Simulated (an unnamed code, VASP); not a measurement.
## Tl3Cu in VASP and in the unnamed code

```
Tl Cu
1.0
     4.71583    0.00000    0.00000
     0.00000    4.71583    0.00000
     0.00000    0.00000    4.71583
Tl Cu
3 1
Direct
  0.00000 0.50000 0.50000
  0.50000 0.00000 0.50000
  0.50000 0.50000 0.00000
  0.00000 0.00000 0.00000
```

Alike in both runs: functional PBE; k mesh 10 × 10 × 10; occupations gaussian, width 0.1 eV; no spin polarisation.

The unnamed code relaxed the structure, and its values are those at the end. VASP's run is a single point on that final structure, the one shown.

|  | VASP | unnamed code |
| --- | --- | --- |
| version | VASP 6.6.1 | unnamed code |
| potentials or method | VASP PAW PBE potentials, release 64 (Tl_d, Cu) | scalar-relativistic, plane waves, PAW |
| plane-wave cutoff (eV) | 520 | 420 |
| valence electrons in the cell | 50 | 58 |

```tsv
	VASP	unnamed code	unnamed code less VASP
gap on the k mesh at the Fermi level (eV)	none	none	-
pressure (GPa)	0.0	0.0	+0.02
```

A gap of «none» marks a metal or a gap that the smearing closes. VASP's potentials hold 50 valence electrons a cell and the unnamed code's 58, so a difference there can come from the potentials and not from the codes.

Spin-orbit coupling is off throughout.

How long it took:

|  | VASP | unnamed code |
| --- | --- | --- |
| wall time | not given | 24 s |
| run on | 1 core | 1 thread |
| processor | Intel Xeon Platinum 8488C (Sapphire Rapids) | Arm Neoverse V1 |
| launch command | `mpirun -np 1 vasp_std > vasp.out` | `dft run input.yaml --threads 1 --pin off --max-ram 2560MiB --backend cpu --events-out ev --progress --plain --runs-dir out` |

Each run was timed once on a host shared with other jobs, which can slow it. The unnamed code's time covers its whole relaxation, of 2 steps. The unnamed code was a development build. These times show the scale of the cost.
